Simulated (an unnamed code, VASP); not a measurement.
**One calculation of GaP, two programs**

INCAR

```
SYSTEM = GaP
PREC = Accurate
ENCUT = 520
EDIFF = 1E-6
ISMEAR = -1
SIGMA = 0.02
LREAL = .False.
LASPH = .True.
NELM = 80
ALGO = Normal
ISIF = 2
LWAVE = .False.
LCHARG = .False.
GGA = PE
NBANDS = 26
```

File KPOINTS:

```
Automatic mesh
0
Gamma
  8 6 8
  0 0 0
```

The input POSCAR:

```
GaP
1.0
   -2.7529909726      2.7529909726      0.0000000000
    0.0000000000      0.0000000000      5.5059819451
    2.7529909726      2.7529909726      0.0000000000
Ga P
2 2
Direct
    0.0000000000      0.0000000000      0.0000000000
    0.5000000000      0.5000000000      0.5000000000
    0.0000000000      0.2500000000      0.5000000000
    0.5000000000      0.7500000000      0.0000000000
```

Input for the unnamed code:

```yaml
crystal:
  lattice:
    - [-2.7529909726, 2.7529909726, 0.0]
    - [0.0, 0.0, 5.5059819451]
    - [2.7529909726, 2.7529909726, 0.0]
  atoms:
    - { symbol: Ga, position: [0.0, 0.0, 0.0] }
    - { symbol: Ga, position: [0.5, 0.5, 0.5] }
    - { symbol: P, position: [0.0, 0.25, 0.5] }
    - { symbol: P, position: [0.5, 0.75, 0.0] }
kpoints:
  mp_grid: { grid: [8, 6, 8] }
scf:
  occupations: { method: fermi_dirac, width: 0.02 }
hamiltonian:
  xc: pbe
  pseudopotentials: { kind: all_electron, lapw: { basis_error: 0.001 } }
output:
  forces: true
  stress: true
  eigenvalues: true
```

Alike in both runs: task single point; functional PBE; k mesh 8 × 6 × 8; occupations fermi-dirac, width 0.02 eV; no spin polarisation.

|  | VASP | unnamed code |
| --- | --- | --- |
| version | VASP 6.6.1 | unnamed code |
| potentials or method | VASP PAW PBE potentials, release 64 (Ga_d, P), cutoff 520 eV | all-electron LAPW, scalar-relativistic |

The unnamed code gave:

- gap on the k mesh at the Fermi level (eV): 1.58
- pressure (GPa): 0.0

Task: Which values does VASP return?

Result: gap on the k mesh at the Fermi level (eV): 1.58; pressure (GPa): -0.1.

The unnamed code ran all-electron here, and VASP with PAW potentials.

How long it took:

|  | unnamed code | VASP |
| --- | --- | --- |
| wall time | 54 s | not given |
| run on | 1 thread | 1 core |
| processor | Intel Xeon Platinum 8488C (Sapphire Rapids) | Intel Xeon Platinum 8259CL (Skylake/Cascade Lake) |
| launch command | `dft run input.yaml --threads 1 --pin off --max-ram 3584MiB --backend cpu --events-out ev --progress --plain --runs-dir out` | `mpirun -np 1 vasp_std > vasp.out` |

Each time is that of a single run on a shared host, so it is rough. A time includes anything else that the run computed. The unnamed code was a development build. These times show the scale of the cost.
